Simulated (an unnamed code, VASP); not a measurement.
# InP: VASP beside the unnamed code

The input INCAR:

```
PREC     = Accurate       # precision mode
ENCUT    = 520            # plane-wave cutoff, eV
EDIFF    = 1E-6           # SCF threshold, eV
ISMEAR   = 0              # smearing method
SIGMA    = 0.05           # smearing width, eV
LREAL    = False          # projectors in reciprocal space
LASPH    = True           # aspherical terms in the spheres
NELM     = 100            # most SCF steps
ALGO     = Normal         # electronic algorithm
ISIF     = 2              # what is computed and relaxed
LWAVE    = False          # write WAVECAR
LCHARG   = True           # write CHGCAR
LELF     = True           # ELF
LVHAR    = True         
NBANDS   = 16             # bands
```

Contents of KPOINTS:

```
Automatic mesh
0
Gamma
  12 12 12
```

Contents of POSCAR:

```
InP
1.0
    0.0000000000      2.9891832685      2.9891832685
    2.9891832685      0.0000000000      2.9891832685
    2.9891832685      2.9891832685      0.0000000000
In P
1 1
Direct
    0.0000000000      0.0000000000      0.0000000000
    0.7500000000      0.7500000000      0.7500000000
```

Input for the unnamed code:

```yaml
crystal:
  lattice:
    - [0.0, 2.9891832685, 2.9891832685]
    - [2.9891832685, 0.0, 2.9891832685]
    - [2.9891832685, 2.9891832685, 0.0]
  atoms:
    - { symbol: In, position: [0.0, 0.0, 0.0] }
    - { symbol: P, position: [0.75, 0.75, 0.75] }
basis:
  ecutwfc: 420
kpoints:
  mp_grid: { grid: [12, 12, 12] }
hamiltonian:
  xc: lda
  pseudopotentials: { kind: paw, paw: { folder: soft_1 } }
scf:
  occupations: { method: gaussian, width: 0.05 }
output:
  forces: true
  stress: true
  eigenvalues: true
```

Alike in both runs: task single point; functional LDA; k mesh 12 × 12 × 12; occupations gaussian, width 0.05 eV; no spin polarisation.

|  | VASP | unnamed code |
| --- | --- | --- |
| version | VASP 6.6.1 | unnamed code |
| potentials or method | VASP PAW LDA potentials, release 64 (In_d, P), cutoff 520 eV | scalar-relativistic, plane waves, PAW |
| valence electrons in the cell | 18 | 18 |

|  | VASP | unnamed code | unnamed code less VASP |
| --- | --- | --- | --- |
| gap on the k mesh at the Fermi level (eV) | 0.19 | 0.16 | -0.031 |
| least direct gap on the mesh (eV) | 0.19 | 0.16 | -0.031 |
| pressure (GPa) | -4.6 | -4.6 | 0.00 |

LDA's correlation is that of Perdew and Zunger in VASP and of Perdew and Wang (1992) in the unnamed code.

Run times:

- unnamed code: 2.5 s of wall time on 1 thread of an Intel Xeon 6975P-C (Granite Rapids), started by `dft run input.yaml --threads 1 --pin off --max-ram 2048MiB --backend cpu --events-out ev --progress --plain --runs-dir out`.

Each time is that of a single run on a shared host, so it is rough. A run may also have computed things that aren't shown. The unnamed code was a development build. These times show the scale of the cost.
